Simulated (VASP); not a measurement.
# SiW3 (Im-3m) in VASP: single point with PBE

Aim: the single point of SiW3 with PBE.

Everything below comes from runs of VASP 6.6.1. Logs are shortened: lines on timing, memory, paths and dates and some standing lists are left out, and cuts for length are marked.

## (1) The cell of the first run

It takes space group Im-3m (No. 229, cubic). The conventional cell has a = 5.212 Å, b = 5.212 Å, c = 5.212 Å, α = 90.00°, β = 90.00°, γ = 90.00°. Si (site symmetry m-3m) has 6 W at 2.61 Å within 3.4 Å. W (site symmetry 4/mmm) has 2 Si at 2.61 Å and 4 W at 2.61 Å within 3.4 Å.

## (2) Single point, PBE

The input, INCAR:

```
ALGO = Normal ; EDIFF = 1E-6
ENCUT = 500 ; GGA = PE
GGA_COMPAT = F ; ISIF = 2
ISMEAR = 0 ; LASPH = T
LCHARG = F ; LREAL = F
LWAVE = F ; NBANDS = 31
NELM = 120 ; PREC = Accurate
SIGMA = 0.1
```

The input, KPOINTS:

```
k-points
0
Gamma
  6 6 6
```

The input, POSCAR:

```
SiW3
1.0
   -2.6061750000      2.6061750000      2.6061750000
    2.6061750000     -2.6061750000      2.6061750000
    2.6061750000      2.6061750000     -2.6061750000
Si W
1 3
Direct
    0.0000000000      0.0000000000      0.0000000000
    0.5000000000      0.5000000000      0.0000000000
    0.5000000000      0.0000000000      0.5000000000
    0.0000000000      0.5000000000      0.5000000000
```

Potentials or basis: VASP PAW PBE potentials, release 64 (Si, W_sv).

The run is started by

```sh
$ cat potpaw_PBE.64/Si/POTCAR potpaw_PBE.64/W_sv/POTCAR > POTCAR
$ mpirun -np 1 vasp_std > vasp.out
```

OUTCAR:

```text
EDIFF = 1E-6
   ENCUT = 500
   GGA = PE
   ISIF = 2
   ISMEAR = 0
   LASPH = T
   LREAL = F
   NELM = 120
   PREC = Accurate

 ion  position               nearest neighbor table
   1  0.000  0.000  0.000-   2 2.61   3 2.61   4 2.61   4 2.61   3 2.61   2 2.61
   2  0.500  0.500  0.000-   1 2.61   3 2.61   4 2.61   3 2.61   4 2.61   1 2.61
   3  0.500  0.000  0.500-   1 2.61   2 2.61   4 2.61   2 2.61   1 2.61   4 2.61
   4  0.000  0.500  0.500-   1 2.61   2 2.61   3 2.61   1 2.61   2 2.61   3 2.61

  LATTYP: Found a body centered cubic cell.
 ALAT       =     5.2123500000

  Lattice vectors:

 A1 = (  -2.6061750000,   2.6061750000,   2.6061750000)
 A2 = (   2.6061750000,  -2.6061750000,   2.6061750000)
 A3 = (   2.6061750000,   2.6061750000,  -2.6061750000)

Analysis of symmetry for initial positions (statically):
=====================================================================
 Subroutine PRICEL returns:
 Original cell was already a primitive cell.

 Routine SETGRP: Setting up the symmetry group for a
 body centered cubic supercell.

 Subroutine GETGRP returns: Found 48 space group operations
 (whereof 48 operations were pure point group operations)
 out of a pool of 48 trial point group operations.

The static configuration has the point symmetry O_h .

Analysis of symmetry for dynamics (positions and initial velocities):
=====================================================================
 Subroutine PRICEL returns:
 Original cell was already a primitive cell.

 Routine SETGRP: Setting up the symmetry group for a
 body centered cubic supercell.

 Subroutine GETGRP returns: Found 48 space group operations
 (whereof 48 operations were pure point group operations)
 out of a pool of 48 trial point group operations.

The dynamic configuration has the point symmetry O_h .

 Subroutine INISYM returns: Found 48 space group operations
 (whereof 48 operations are pure point group operations),
 and found     1 'primitive' translations

----------------------------------------------------------------------------------------

                                     Primitive cell

  volume of cell :      70.8061

  direct lattice vectors                    reciprocal lattice vectors
    -2.606175000  2.606175000  2.606175000     0.000000000  0.191852044  0.191852044
     2.606175000 -2.606175000  2.606175000     0.191852044  0.000000000  0.191852044
     2.606175000  2.606175000 -2.606175000     0.191852044  0.191852044  0.000000000

  length of vectors
     4.514027513  4.514027513  4.514027513     0.271319762  0.271319762  0.271319762

  position of ions in fractional coordinates (direct lattice)
     0.000000000  0.000000000  0.000000000
     0.500000000  0.500000000  0.000000000
     0.500000000  0.000000000  0.500000000
     0.000000000  0.500000000  0.500000000

  ion indices of the primitive-cell ions
   primitive index   ion index
                 1           1
                 2           2
                 3           3
                 4           4

----------------------------------------------------------------------------------------

 KPOINTS: k-points

Automatic generation of k-mesh.
 Grid dimensions read from file:
 generate k-points for:    6    6    6

 Generating k-lattice:

  Cartesian coordinates                     Fractional coordinates (reciprocal lattice)
     0.000000000  0.031975341  0.031975341     0.166666667  0.000000000  0.000000000
     0.031975341  0.000000000  0.031975341     0.000000000  0.166666667  0.000000000
     0.031975341  0.031975341  0.000000000     0.000000000  0.000000000  0.166666667

  Length of vectors
     0.045219960  0.045219960  0.045219960

  Shift w.r.t. Gamma in fractional coordinates (k-lattice)
     0.000000000  0.000000000  0.000000000

 Subroutine IBZKPT returns following result:
 ===========================================

 Found     16 irreducible k-points:

 Following reciprocal coordinates:
            Coordinates               Weight
  0.000000  0.000000  0.000000      1.000000
  0.166667  0.000000  0.000000     12.000000
  0.333333  0.000000  0.000000     12.000000
  0.500000  0.000000  0.000000      6.000000
  0.166667  0.166667  0.000000     24.000000
  0.333333  0.166667  0.000000     48.000000
[... 8 lines left out ...]
  0.500000  0.500000  0.333333     12.000000
  0.500000  0.500000  0.500000      1.000000
   k-points           NKPTS =     16   k-points in BZ     NKDIM =     16   number of bands    NBANDS=     31
   number of dos      NEDOS =    301   number of ions     NIONS =      4
   total plane-waves  NPLWV =  46656
   dimension x,y,z NGX =    36 NGY =   36 NGZ =   36
   dimension x,y,z NGXF=    72 NGYF=   72 NGZF=   72
   ions per type =               1   3
   NGX,Y,Z   is equivalent  to a cutoff of  13.26, 13.26, 13.26 a.u.
   NGXF,Y,Z  is equivalent  to a cutoff of  26.52, 26.52, 26.52 a.u.
 SYSTEM =  unknown system
   PREC   = accura    normal or accurate (medium, high low for compatibility)
   ISTART =      0    job   : 0-new  1-cont  2-samecut
   ICHARG =      2    charge: 1-file 2-atom 10-const
   ISPIN  =      1    spin polarized calculation?
   LNONCOLLINEAR =      F non collinear calculations
   LSORBIT =      F    spin-orbit coupling
   LASPH  =      T    aspherical Exc in radial PAW
   ENCUT  =  500.0 eV  36.75 Ry    6.06 a.u.   8.23  8.23  8.23*2*pi/ulx,y,z
   NELM   =    120;   NELMIN=  2; NELMDL= -5     # of ELM steps
   EDIFF  = 0.1E-05   stopping-criterion for ELM
   LREAL  =      F    real-space projection
   EDIFFG = 0.1E-04   stopping-criterion for IOM
   NSW    =      0    number of steps for IOM
   IBRION =     -1    ionic relax: 0-MD 1-quasi-New 2-CG
   NFREE  =      0    steps in history (QN), initial steepest desc. (CG)
   ISIF   =      2    stress and relaxation
   ISYM   =      2    0-nonsym 1-usesym 2-fastsym
   POTIM  = 0.5000    time-step for ionic-motion
   TEBEG  =    0.0;   TEEND  =   0.0 temperature during run
   PSTRESS=    0.0 pullay stress
   NELECT =      46.0000    total number of electrons
   NUPDOWN=      -1.0000    fix difference up-down
   EMIN   =  10.00;   EMAX   =-10.00  energy-range for DOS
   EFERMI =   0.00;   METHOD = LEGACY
   ISMEAR =     0;   SIGMA  =   0.10  broadening in eV -4-tet -1-fermi 0-gaus
   EFERMI_NEDOS =   21; number of points for ismear=-14 and -15
   IALGO  =     38    algorithm
   IMIX   =      4    mixing-type and parameters
     AMIX     =   0.40;   BMIX     =  1.00
     AMIX_MAG =   1.60;   BMIX_MAG =  1.00
  volume/ion in A,a.u.               =      17.70       119.46
  Fermi-wavevector in a.u.,A,eV,Ry     =   1.417873  2.679391 27.352644  2.010363
  Thomas-Fermi vector in A             =   2.539057
   LORBIT       =      0    0 simple, 1 ext, 2 COOP (PROOUT), +10 PAW based schemes
   GGA     = PE    functional components
   LHFCALC =     F    Hartree Fock is set to
   AEXX    =    0.0000 exact exchange contribution
   IVDW    =     0    specifies the selected vdW correction
   LEPSILON=     F    determine dielectric tensor
   LRPA    =     F    only Hartree local field effects (RPA)
 non-spin polarized calculation
 Gauss-broadening in eV      SIGMA  =   0.10
  energy-cutoff  :      500.00
  volume of cell :       70.81
 maximum number of plane-waves:      1865
 NGX is ok and might be reduce to    36

 number of electron      46.0000005 magnetization

 Free energy of the ion-electron system (eV)
  ---------------------------------------------------
  ext. energy  EPLUGINS =         0.00000000
  ---------------------------------------------------
  free energy    TOTEN  =       -38.89795517 eV

  energy without entropy =      -38.87141174  energy(sigma->0) =      -38.88468345

 E-fermi :   9.0250     XC(G=0): -12.2518

 val. band max:        8.9711017224   @ k =   0.5000   0.5000   0.1667
 cond. band min:       9.0363820629   @ k =  -0.3333   0.3333   0.3333
 fundamental gap:      0.0652803404
 Fermi energy:         9.0249969039

 k-point     1 :       0.0000    0.0000    0.0000
  band No.  band energies     occupation
      1     -64.9379      2.00000
      2     -64.7757      2.00000
      3     -64.7757      2.00000
      4     -29.6800      2.00000
      5     -29.6800      2.00000
      6     -29.6800      2.00000
[... 23 lines left out ...]
     30      12.8267      0.00000
     31      14.4585      0.00000

 k-point     2 :       0.1667    0.0000    0.0000
  band No.  band energies     occupation
      1     -64.9282      2.00000
      2     -64.7852      2.00000
      3     -64.7759      2.00000
      4     -29.6813      2.00000
      5     -29.6000      2.00000
      6     -29.5956      2.00000
[... 23 lines left out ...]
     30      12.4858      0.00000
     31      13.4196      0.00000

 k-point     3 :       0.3333    0.0000    0.0000
  band No.  band energies     occupation
      1     -64.9033      2.00000
      2     -64.8100      2.00000
      3     -64.7763      2.00000
      4     -29.6839      2.00000
      5     -29.3809      2.00000
      6     -29.3658      2.00000
[... 23 lines left out ...]
     30      12.2262      0.00000
     31      12.3479      0.00000

 k-point     4 :       0.5000    0.0000    0.0000
  band No.  band energies     occupation
      1     -64.8831      2.00000
      2     -64.8300      2.00000
      3     -64.7765      2.00000
      4     -29.6852      2.00000
      5     -29.2434      2.00000
      6     -29.1927      2.00000
[... 23 lines left out ...]
     30      12.3967      0.00000
     31      12.4039      0.00000

 k-point     5 :       0.1667    0.1667    0.0000
  band No.  band energies     occupation
      1     -64.9106      2.00000
      2     -64.8027      2.00000
      3     -64.7763      2.00000
      4     -29.6032      2.00000
      5     -29.5992      2.00000
      6     -29.3671      2.00000
[... 23 lines left out ...]
     30      12.1995      0.00000
     31      13.3542      0.00000
[... 270 lines left out ...]
     30      12.2940      0.00000
     31      13.6595      0.00000

 k-point    14 :      -0.3333    0.3333    0.3333
  band No.  band energies     occupation
      1     -64.8927      2.00000
      2     -64.8557      2.00000
      3     -64.7408      2.00000
      4     -29.7057      2.00000
      5     -29.7057      2.00000
      6     -29.4328      2.00000
[... 23 lines left out ...]
     30      12.6517      0.00000
     31      13.1450      0.00000

 k-point    15 :       0.5000    0.5000    0.3333
  band No.  band energies     occupation
      1     -64.8825      2.00000
      2     -64.8729      2.00000
      3     -64.7338      2.00000
      4     -29.7127      2.00000
      5     -29.6393      2.00000
      6     -29.6350      2.00000
[... 23 lines left out ...]
     30      12.4594      0.00000
     31      14.3863      0.00000

 k-point    16 :       0.5000    0.5000    0.5000
  band No.  band energies     occupation
      1     -64.8822      2.00000
      2     -64.8822      2.00000
      3     -64.7245      2.00000
      4     -29.7213      2.00000
      5     -29.7213      2.00000
      6     -29.7213      2.00000
[... 23 lines left out ...]
     30      12.6219      0.00000
     31      14.9133      0.00000

------------------------ aborting loop because EDIFF is reached ----------------------------------------

  FORCE on cell =-STRESS in cart. coord.  units (eV):
  Direction    XX          YY          ZZ          XY          YZ          ZX
  --------------------------------------------------------------------------------------
  -------------------------------------------------------------------------------------
  Total        0.2527541      0.2527541      0.2527541      0.0000000      0.0000000     -0.0000000
  in kB        5.7192359      5.7192359      5.7192359      0.0000000      0.0000000     -0.0000000
  external PRESSURE =       5.7192359 kB  Pullay stress =       0.0000000 kB

 VOLUME and BASIS-vectors are now :
 -----------------------------------------------------------------------------
  energy-cutoff  :      500.00
  volume of cell :       70.81
      direct lattice vectors                 reciprocal lattice vectors
    -2.606175000  2.606175000  2.606175000     0.000000000  0.191852044  0.191852044
     2.606175000 -2.606175000  2.606175000     0.191852044  0.000000000  0.191852044
     2.606175000  2.606175000 -2.606175000     0.191852044  0.191852044  0.000000000

 POSITION                                       TOTAL-FORCE (eV/Angst)
 -----------------------------------------------------------------------------------
      0.00000      0.00000      0.00000         0.000000      0.000000      0.000000
      0.00000      0.00000      2.60617        -0.000000     -0.000000      0.000000
      0.00000      2.60617      0.00000        -0.000000      0.000000     -0.000000
      2.60617      0.00000      0.00000         0.000000     -0.000000      0.000000
 -----------------------------------------------------------------------------------
    total drift:                                0.000000      0.000000     -0.000000

  FREE ENERGIE OF THE ION-ELECTRON SYSTEM (eV)
  ---------------------------------------------------
  free  energy   TOTEN  =       -38.8979551700 eV

  energy  without entropy=      -38.8714117381  energy(sigma->0) =      -38.88468345
```

It took 24 s on 1 thread of Intel Xeon 8481C, shared host; peak memory 0.21 GiB.

Results:

| Property | Result |
| --- | --- |
| Free energy | -38.8980 eV |
| Pressure | 0.6 GPa |
| Band gap on the k mesh | zero (bands 23 and 24 overlap by 1.49 eV) |

Caveat: spin-orbit coupling is left out, which moves the levels of the heavy elements.

The gap in the log of VASP goes by the Fermi energy; the results here count the filled bands.